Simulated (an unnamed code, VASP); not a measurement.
**Two plane-wave programs on LiH**

The input POSCAR:

```
LiH
1.0
    0.0000000000      2.1451220099      2.1451220099
    2.1451220099      0.0000000000      2.1451220099
    2.1451220099      2.1451220099      0.0000000000
Li H
1 1
Direct
    0.0000000000      0.0000000000      0.0000000000
    0.2500000000      0.2500000000      0.2500000000
```

The input INCAR.step1:

```
SYSTEM = LiH
ALGO = Normal ; EDIFF = 1E-5
ENCUT = 650 ; GGA = PE
GGA_COMPAT = .False. ; ISIF = 2
ISMEAR = 0 ; LASPH = .True.
LCHARG = .False. ; LREAL = .False.
LWAVE = .True. ; NBANDS = 9
NELM = 120 ; PREC = Accurate
SIGMA = 0.01
```

File INCAR.step2:

```
SYSTEM = LiH
AEXX = 0.15 ; ALGO = Normal
EDIFF = 1E-6 ; ENCUT = 650
GGA = PE ; GGA_COMPAT = .False.
HFSCREEN = 0.3 ; ISIF = 2
ISMEAR = 0 ; ISTART = 1
LASPH = .True. ; LCHARG = .False.
LHFCALC = .True. ; LREAL = .False.
LWAVE = .False. ; NBANDS = 9
NELM = 120 ; PREC = Accurate
PRECFOCK = Normal ; SIGMA = 0.01
```

KPOINTS

```
k-points
0
Gamma
  4 4 4
  0 0 0
```

Input for the unnamed code:

```yaml
crystal:
  lattice:
    - [0.0, 2.1451220099, 2.1451220099]
    - [2.1451220099, 0.0, 2.1451220099]
    - [2.1451220099, 2.1451220099, 0.0]
  atoms:
    - { symbol: Li, position: [0.0, 0.0, 0.0] }
    - { symbol: H, position: [0.25, 0.25, 0.25] }
kpoints:
  mp_grid: { grid: [4, 4, 4] }
hamiltonian:
  xc: { exchange: pbe, correlation: pbe, exx: { coeff: 0.15, omega: 0.3 } }
scf:
  occupations: { method: fixed }
  n_extra_bands: 4
output:
  forces: true
  stress: true
  eigenvalues: true
```

Alike in both runs: task single point; functional PBE-based screened hybrid with a share of 0.15 of exact exchange and HFSCREEN = 0.3; k mesh 4 × 4 × 4; no spin polarisation.

|  | VASP | unnamed code |
| --- | --- | --- |
| version | VASP 6.6.1 | unnamed code |
| potentials or method | VASP PAW PBE potentials, release 64 (Li_sv, H) | plane waves |
| plane-wave cutoff (eV) | 650 | 420 |
| occupations | gaussian, width 0.01 eV | fixed |
| valence electrons in the cell | 4 | 4 |

```csv
,VASP,unnamed code,unnamed code less VASP
gap on the k mesh at the Fermi level (eV),4.69,4.69,0.000
pressure (GPa),-0.5,-0.3,+0.22
```

VASP's potentials were made for PBE, not for PBE-based screened hybrid. The unnamed code's warnings: stress exchange threshold loose, stress scf threshold loose.

The k mesh is coarse, so the values compare programs but aren't converged.

Run times:

- unnamed code: 2 s of wall time on 4 threads of an Arm Neoverse N1, started by `dft run input.yaml --threads 4 --pin off --max-ram 3686MiB --backend cpu --events-out ev --progress --plain --runs-dir out`.

Each run was timed once on a host shared with other jobs, which can slow it. A run may also have computed things that aren't shown. The unnamed code was a development build. These times show the scale of the cost.
